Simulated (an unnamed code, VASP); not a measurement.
Zn: VASP beside the unnamed code

The input INCAR:

```
PREC     = Accurate       # precision mode
ENCUT    = 520            # plane-wave cutoff, eV
EDIFF    = 1E-6           # SCF threshold, eV
ISMEAR   = 0              # smearing method
SIGMA    = 0.15           # smearing width, eV
LREAL    = F              # projectors in reciprocal space
LASPH    = T              # aspherical terms in the spheres
NELM     = 100            # most SCF steps
ALGO     = Fast           # electronic algorithm
ISIF     = 2              # what is computed and relaxed
LWAVE    = F              # write WAVECAR
LCHARG   = F              # write CHGCAR
GGA      = PE             # functional
NBANDS   = 19             # bands
```

KPOINTS

```
regular mesh
0
Gamma
  24 24 10
```

Contents of POSCAR:

```
Zn
1.0
    2.7713899753      0.0000000000      0.0000000000
   -1.3856949877      2.4000941224      0.0000000000
    0.0000000000      0.0000000000      4.9467000000
Zn
2
Direct
    0.3333333333      0.6666666667      0.2500000000
    0.6666666667      0.3333333333      0.7500000000
```

Input for the unnamed code:

```yaml
crystal:
  lattice:
    - [2.7713899753, 0.0, 0.0]
    - [-1.3856949877, 2.4000941224, 0.0]
    - [0.0, 0.0, 4.9467]
  atoms:
    - { symbol: Zn, position: [0.3333333333, 0.6666666667, 0.25] }
    - { symbol: Zn, position: [0.6666666667, 0.3333333333, 0.75] }
basis:
  ecutwfc: 420
kpoints:
  mp_grid: { grid: [24, 24, 10] }
hamiltonian:
  xc: pbe
scf:
  occupations: { method: gaussian, width: 0.15 }
output:
  forces: true
  stress: true
  eigenvalues: true
```

Change from the starting cell: strain +0.040 along x and y, +0.000 along z, atoms carried along.

Alike in both runs: task single point; functional PBE; k mesh 24 × 24 × 10; occupations gaussian, width 0.15 eV; no spin polarisation.

|  | VASP | unnamed code |
| --- | --- | --- |
| version | VASP 6.6.1 | unnamed code |
| potentials or method | VASP PAW PBE potentials, release 64 (Zn) | scalar-relativistic, plane waves, PAW |
| plane-wave cutoff (eV) | 520 | 420 |
| valence electrons in the cell | 24 | 24 |

The unnamed code gave:

| Item | Value |
| --- | --- |
| gap on the k mesh at the Fermi level (eV) | none |
| pressure (GPa) | -5.2 |
| traceless stress, the component that is largest in VASP (GPa) | 1.50 |

**Question.** Which values does VASP return?

**Answer.** gap on the k mesh at the Fermi level (eV): none; pressure (GPa): -5.0; traceless stress, the component that is largest in VASP (GPa): 1.41.

A gap of «none» marks a metal or a gap that the smearing closes.

Time and hardware:

- unnamed code: 8.4 s of wall time on 1 thread of an Arm Neoverse V2, started by `dft run input.yaml --threads 1 --pin off --max-ram 2560MiB --backend cpu --events-out ev --progress --plain --runs-dir out`.

Each time is that of a single run on a host shared with other jobs, which can slow it. A run may also have computed things that aren't shown. The unnamed code was a development build. These times show the scale of the cost.
